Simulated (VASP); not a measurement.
A run of VASP 6.6.1 is set up as follows.

Contents of INCAR:

```
SYSTEM = Ag
  PREC = Accurate
  ENCUT = 600
  EDIFF = 1E-8
  ISMEAR = -1
  SIGMA = 0.05
  LREAL = .FALSE.
  LASPH = .TRUE.
  NELM = 60
  ALGO = Normal
  ISIF = 3
  LWAVE = .FALSE.
  LCHARG = .FALSE.
  NBANDS = 12
  IBRION = 6
  NFREE = 2
  POTIM = 0.015
  NSW = 1
```

File KPOINTS:

```
regular mesh
0
G
  8 8 8
  0 0 0
```

Contents of POSCAR:

```
Ag
1.0
    0.0000000000      2.0427500000      2.0427500000
    2.0427500000      0.0000000000      2.0427500000
    2.0427500000      2.0427500000      0.0000000000
Ag
1
Direct
    0.0000000000      0.0000000000      0.0000000000
```

Potentials or basis: VASP PAW LDA potentials, release 64 (Ag).

Run with:

```console
$ cat potpaw_LDA.64/Ag/POTCAR > POTCAR
$ mpirun -np 1 vasp_std > vasp.out
```

Problem. Estimate the elastic constants C11, C12, C44.

Solution. 110, 93, 25 GPa.

Problem. Predict the Voigt bulk modulus.

Solution. 99 GPa.

Clamped-ion elastic tensor (GPa):
```
110  93  93   0   0   0
 93 110  93   0   0   0
 93  93 110   0   0   0
  0   0   0  25   0   0
  0   0   0   0  25   0
  0   0   0   0   0  25
```

On the elastic constants: the cell is under a tension of 6.6 GPa (a pressure of −6.6 GPa), the mean of the first three numbers on the first "in kB" line of OUTCAR. By the convention of its IBRION = 6 tables, VASP leaves the pressure out of the nine constants of the upper-left block (C11, C12, …, C33). The slopes of stress against strain, which give the moduli and decide stability, include it. So 6.6 GPa was taken from those nine, and the others, such as C44, are unchanged. That makes C11 110 GPa in place of 117, and the Voigt bulk modulus 99 GPa in place of 105.

Caveat: the cell is under stress, which shifts elastic constants.

Cost: the LDA elastic-constant run behind this needed 54 s on one MPI rank of Intel Xeon 6975P-C (Granite Rapids). The host was shared with other jobs.
